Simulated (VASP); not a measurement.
# MgO in VASP: further runs, part 3 of 3

VASP 6.6.1. Earlier steps stand in the parts before.

## 5. Single point, PBE

This run uses another cell than the first one.

INCAR

```
PREC = Accurate
ENCUT = 520
EDIFF = 1E-6
ISMEAR = 0
SIGMA = 0.02
LREAL = F
LASPH = T
NELM = 120
ALGO = Normal
ISIF = 2
LWAVE = F
LCHARG = F
LDIPOL = T
IDIPOL = 3
DIPOL = 0.5 0.5 0.500
GGA = PE
NBANDS = 11
GGA_COMPAT = F
NELMDL = -8
```

KPOINTS

```
regular mesh
0
Gamma
  9 9 1
```

POSCAR

```
MgO
1.0
    3.3490000000      0.0000000000      0.0000000000
   -1.6745000000      2.9003190773      0.0000000000
    0.0000000000      0.0000000000     28.0000000000
Mg O
1 1
Direct
    0.3333333333      0.6666666667      0.5051071429
    0.6666666667      0.3333333333      0.4948928571
```

Potentials or basis: VASP PAW PBE potentials, release 64 (Mg, O).

On the command line:

```
cat potpaw_PBE.64/Mg/POTCAR potpaw_PBE.64/O/POTCAR > POTCAR
mpirun -np 1 vasp_std > vasp.out
```

OUTCAR:

```text
PREC = Accurate
   ENCUT = 520
   EDIFF = 1E-6
   ISMEAR = 0
   LREAL = F
   LASPH = T
   NELM = 120
   ISIF = 2
   GGA = PE
   NELMDL = -8

 ion  position               nearest neighbor table
   1  0.333  0.667  0.505-   2 1.95   2 1.95   2 1.95
   2  0.667  0.333  0.495-   1 1.95   1 1.95   1 1.95

  LATTYP: Found a hexagonal cell.
 ALAT       =     3.3490000000
 C/A-ratio  =     8.3607046880

  Lattice vectors:

 A1 = (   3.3490000000,   0.0000000000,   0.0000000000)
 A2 = (  -1.6745000000,   2.9003190773,   0.0000000000)
 A3 = (   0.0000000000,   0.0000000000,  28.0000000000)

Analysis of symmetry for initial positions (statically):
=====================================================================
 Subroutine PRICEL returns:
 Original cell was already a primitive cell.

 Routine SETGRP: Setting up the symmetry group for a
 hexagonal supercell.

 Subroutine GETGRP returns: Found  6 space group operations
 (whereof  6 operations were pure point group operations)
 out of a pool of 24 trial point group operations.

The static configuration has the point symmetry C_3v.

Analysis of symmetry for dynamics (positions and initial velocities):
=====================================================================
 Subroutine PRICEL returns:
 Original cell was already a primitive cell.

 Routine SETGRP: Setting up the symmetry group for a
 hexagonal supercell.

 Subroutine GETGRP returns: Found  6 space group operations
 (whereof  6 operations were pure point group operations)
 out of a pool of 24 trial point group operations.

The dynamic configuration has the point symmetry C_3v.

 Subroutine INISYM returns: Found  6 space group operations
 (whereof  6 operations are pure point group operations),
 and found     1 'primitive' translations

----------------------------------------------------------------------------------------

                                     Primitive cell

  volume of cell :     271.9687

  direct lattice vectors                    reciprocal lattice vectors
     3.349000000  0.000000000  0.000000000     0.298596596  0.172394825  0.000000000
    -1.674500000  2.900319077  0.000000000     0.000000000  0.344789650  0.000000000
     0.000000000  0.000000000 28.000000000     0.000000000  0.000000000  0.035714286

  length of vectors
     3.349000000  3.349000000 28.000000000     0.344789650  0.344789650  0.035714286

  position of ions in fractional coordinates (direct lattice)
     0.333333333  0.666666667  0.505107143
     0.666666667  0.333333333  0.494892857

  ion indices of the primitive-cell ions
   primitive index   ion index
                 1           1
                 2           2

----------------------------------------------------------------------------------------

 KPOINTS: regular mesh

Automatic generation of k-mesh.
 Grid dimensions read from file:
 generate k-points for:    9    9    1

 Generating k-lattice:

  Cartesian coordinates                     Fractional coordinates (reciprocal lattice)
     0.033177400  0.019154981  0.000000000     0.111111111  0.000000000  0.000000000
     0.000000000  0.038309961  0.000000000     0.000000000  0.111111111  0.000000000
     0.000000000  0.000000000  0.035714286     0.000000000  0.000000000  1.000000000
[... 23 lines left out ...]
  0.222222  0.222222  0.000000      6.000000
  0.333333  0.222222  0.000000     12.000000
  0.333333  0.333333  0.000000      2.000000
   k-points           NKPTS =     12   k-points in BZ     NKDIM =     12   number of bands    NBANDS=     11
   number of dos      NEDOS =    301   number of ions     NIONS =      2
   total plane-waves  NPLWV = 164640
   dimension x,y,z NGX =    28 NGY =   28 NGZ =  210
   dimension x,y,z NGXF=    56 NGYF=   56 NGZF=  420
   ions per type =               1   1
   NGX,Y,Z   is equivalent  to a cutoff of  13.90, 13.90, 12.47 a.u.
   NGXF,Y,Z  is equivalent  to a cutoff of  27.80, 27.80, 24.94 a.u.
 SYSTEM =  unknown system
   PREC   = accura    normal or accurate (medium, high low for compatibility)
   ISTART =      0    job   : 0-new  1-cont  2-samecut
   ICHARG =      2    charge: 1-file 2-atom 10-const
   ISPIN  =      1    spin polarized calculation?
   LNONCOLLINEAR =      F non collinear calculations
   LSORBIT =      F    spin-orbit coupling
   LASPH  =      T    aspherical Exc in radial PAW
   ENCUT  =  520.0 eV  38.22 Ry    6.18 a.u.   6.23  6.23 52.06*2*pi/ulx,y,z
   NELM   =    120;   NELMIN=  2; NELMDL= -8     # of ELM steps
   EDIFF  = 0.1E-05   stopping-criterion for ELM
   LREAL  =      F    real-space projection
[... 7 lines left out ...]
   TEBEG  =    0.0;   TEEND  =   0.0 temperature during run
   PSTRESS=    0.0 pullay stress
   NELECT =       8.0000    total number of electrons
   NUPDOWN=      -1.0000    fix difference up-down
   EMIN   =  10.00;   EMAX   =-10.00  energy-range for DOS
   EFERMI =   0.00;   METHOD = LEGACY
   ISMEAR =     0;   SIGMA  =   0.02  broadening in eV -4-tet -1-fermi 0-gaus
   EFERMI_NEDOS =   21; number of points for ismear=-14 and -15
   IALGO  =     38    algorithm
   IMIX   =      4    mixing-type and parameters
     AMIX     =   0.40;   BMIX     =  1.00
     AMIX_MAG =   1.60;   BMIX_MAG =  1.00
  volume/ion in A,a.u.               =     135.98       917.67
  Fermi-wavevector in a.u.,A,eV,Ry     =   0.505357  0.954987  3.474737  0.255386
  Thomas-Fermi vector in A             =   1.515839
   LORBIT       =      0    0 simple, 1 ext, 2 COOP (PROOUT), +10 PAW based schemes
   GGA     = PE    functional components
   LHFCALC =     F    Hartree Fock is set to
   AEXX    =    0.0000 exact exchange contribution
   IVDW    =     0    specifies the selected vdW correction
   LEPSILON=     F    determine dielectric tensor
   LRPA    =     F    only Hartree local field effects (RPA)
 non-spin polarized calculation
 Gauss-broadening in eV      SIGMA  =   0.02
  energy-cutoff  :      520.00
  volume of cell :      271.97
 maximum number of plane-waves:      7365
 NGX is ok and might be reduce to    28
   NGX = 13   NGY = 13   NGZ =105

 number of electron       8.0000000 magnetization

 dipolmoment           0.000000      0.000000     -0.134958 electrons x Angstroem

 Free energy of the ion-electron system (eV)
  ---------------------------------------------------
  ext. energy  EPLUGINS =         0.00000000
  ---------------------------------------------------
  free energy    TOTEN  =       -10.75676210 eV

  energy without entropy =      -10.75676210  energy(sigma->0) =      -10.75676210

 E-fermi :  -4.9080     XC(G=0):  -1.3658

 val. band max:       -5.0165180107   @ k =   0.3333   0.3333   0.0000
 cond. band min:      -2.4022577945   @ k =   0.0000   0.0000   0.0000
 fundamental gap:      2.6142602162
 Fermi energy:        -4.9079839253

 k-point     1 :       0.0000    0.0000    0.0000
  band No.  band energies     occupation
      1     -20.2602      2.00000
      2      -6.0374      2.00000
      3      -5.2686      2.00000
      4      -5.2686      2.00000
      5      -2.4023      0.00000
      6      -0.6214      0.00000
      7      -0.1597      0.00000
      8       0.6136      0.00000
      9       1.3050      0.00000
     10       2.0363      0.00000
     11       2.0987      0.00000
[... 141 lines left out ...]
 k-point    12 :       0.3333    0.3333    0.0000
  band No.  band energies     occupation
      1     -19.8547      2.00000
      2      -6.5943      2.00000
      3      -6.5324      2.00000
      4      -5.0165      2.00000
      5       2.0649      0.00000
      6       2.5489      0.00000
      7       3.8775      0.00000
      8       5.0651      0.00000
      9       5.1910      0.00000
     10       5.4442      0.00000
     11       5.4877      0.00000

------------------------ aborting loop because EDIFF is reached ----------------------------------------

 vacuum level on the upper side and lower side of the slab       (xc-potential included)        -1.246         1.223

  FORCE on cell =-STRESS in cart. coord.  units (eV):
  Direction    XX          YY          ZZ          XY          YZ          ZX
  --------------------------------------------------------------------------------------
  -------------------------------------------------------------------------------------
  Total       -1.2935866     -1.2935866     -0.4323255      0.0000000     -0.0000000      0.0000000
  in kB       -7.6205645     -7.6205645     -2.5468450      0.0000000     -0.0000000      0.0000000
  external PRESSURE =      -5.9293247 kB  Pullay stress =       0.0000000 kB

 VOLUME and BASIS-vectors are now :
 -----------------------------------------------------------------------------
  energy-cutoff  :      520.00
  volume of cell :      271.97
      direct lattice vectors                 reciprocal lattice vectors
     3.349000000  0.000000000  0.000000000     0.298596596  0.172394825  0.000000000
    -1.674500000  2.900319077  0.000000000     0.000000000  0.344789650  0.000000000
     0.000000000  0.000000000 28.000000000     0.000000000  0.000000000  0.035714286

 POSITION                                       TOTAL-FORCE (eV/Angst)
 -----------------------------------------------------------------------------------
     -0.00000      1.93355     14.14300        -0.000000     -0.000000     -1.456849
      1.67450      0.96677     13.85700         0.000000      0.000000      1.456849
 -----------------------------------------------------------------------------------
    total drift:                                0.000000     -0.000000     -0.000234

  FREE ENERGIE OF THE ION-ELECTRON SYSTEM (eV)
  ---------------------------------------------------
  free  energy   TOTEN  =       -10.7567620971 eV

  energy  without entropy=      -10.7567620971  energy(sigma->0) =      -10.75676210

 vacuum level on the upper side and lower side of the slab        -0.735         1.831
```

OSZICAR:

```text
N       E                     dE             d eps       ncg     rms          rms(c)
DAV:   1     0.635883483237E+02    0.63588E+02   -0.24570E+03   280   0.457E+02
DAV:   2    -0.490061351035E+01   -0.68489E+02   -0.59142E+02   419   0.972E+01
DAV:   3    -0.139640772489E+02   -0.90635E+01   -0.90506E+01   321   0.525E+01
[... 17 lines left out ...]
DAV:  21    -0.107567474902E+02   -0.33885E-04   -0.26753E-06   299   0.457E-03    0.726E-04
DAV:  22    -0.107567561839E+02   -0.86937E-05   -0.36025E-07   314   0.167E-03    0.246E-04
DAV:  23    -0.107567605228E+02   -0.43389E-05   -0.79861E-08   294   0.904E-04    0.129E-04
DAV:  24    -0.107567618670E+02   -0.13442E-05   -0.21182E-08   315   0.435E-04    0.921E-05
DAV:  25    -0.107567620971E+02   -0.23012E-06   -0.20749E-09   316   0.186E-04
   1 F= -.10756762E+02 E0= -.10756762E+02  d E =-.452283E-16
```

Run time: 80 s. Hardware: 1 thread of Intel Xeon 8481C, shared host; peak memory 0.41 GiB.

Results:

```
Free energy            : -10.7568 eV
Largest force          : 1.457 eV/Å
Band gap on the k mesh : 2.61 eV (least direct gap 2.87 eV)
```

Forces on the atoms (eV/Å):
```
Mg   0.000  0.000 -1.457
O    0.000  0.000  1.457
```

## 6. Single point, PBE

This run uses another cell than the first one.

INCAR

```
  ALGO = Normal
  DIPOL = 0.5 0.5 0.500
  EDIFF = 1E-6
  ENCUT = 520
  GGA = PE
  GGA_COMPAT = False
  IDIPOL = 3
  ISIF = 2
  ISMEAR = 0
  LASPH = True
  LCHARG = False
  LDIPOL = True
  LREAL = False
  LWAVE = False
  NBANDS = 11
  NELM = 120
  NELMDL = -8
  PREC = Accurate
  SIGMA = 0.02
```

KPOINTS

```
k-points
0
Gamma
  9 9 1
```

POSCAR

```
MgO
1.0
    3.2210000000      0.0000000000      0.0000000000
   -1.6105000000      2.7894678256      0.0000000000
    0.0000000000      0.0000000000     28.0000000000
Mg O
1 1
Direct
    0.3333333333      0.6666666667      0.5101964286
    0.6666666667      0.3333333333      0.4898035714
```

Potentials or basis: VASP PAW PBE potentials, release 64 (Mg, O).

On the command line:

```
cat potpaw_PBE.64/Mg/POTCAR potpaw_PBE.64/O/POTCAR > POTCAR
mpirun -np 1 vasp_std > vasp.out
```

It took 54 s on 1 thread of Intel Xeon 8481C, shared host; peak memory 0.34 GiB.

Results (log left out):

```
Free energy            : -10.1982 eV
Largest force          : 2.608 eV/Å
Band gap on the k mesh : 1.59 eV
```

Forces in eV/Å, atoms in the order of the input:
```
Mg   0.000  0.000 -2.608
O    0.000  0.000  2.608
```

Levels at points of the mesh, in eV from the valence-band top:
| k point | band 2 | band 3 | band 4 | band 5 | band 6 | band 7 |
| --- | --- | --- | --- | --- | --- | --- |
| (0.00, 0.00, 0.00) | -1.64 | 0.00 | 0.00 | 1.59 | 3.54 | 4.09 |

## 7. Summary

| cell | gap on the mesh (eV) | largest force (eV/Å) |
| --- | --- | --- |
| a = 3.179, b = 3.179, c = 28.000 Å, angles 90.0, 90.0, 120.0°, 2 atoms, atomic positions A | 0.94 | 3.19 |
| a = 3.264, b = 3.264, c = 28.000 Å, angles 90.0, 90.0, 120.0°, 2 atoms, atomic positions A | 1.07 | 3.35 |
| a = 3.306, b = 3.306, c = 28.000 Å, angles 90.0, 90.0, 120.0°, 2 atoms, atomic positions A | 1.12 | 3.40 |
| a = 3.349, b = 3.349, c = 28.000 Å, angles 90.0, 90.0, 120.0°, 2 atoms, atomic positions B | 2.61 | 1.46 |
| a = 3.221, b = 3.221, c = 28.000 Å, angles 90.0, 90.0, 120.0°, 2 atoms, atomic positions C | 1.59 | 2.61 |

Alike in all rows: task single point; level PBE; potentials or basis VASP PAW PBE potentials, release 64 (Mg, O); no spin polarisation; k mesh 9 × 9 × 1; cutoff (eV) 520; smearing gaussian 0.02 eV.

Absolute energies hang on the potentials; compare differences alone.
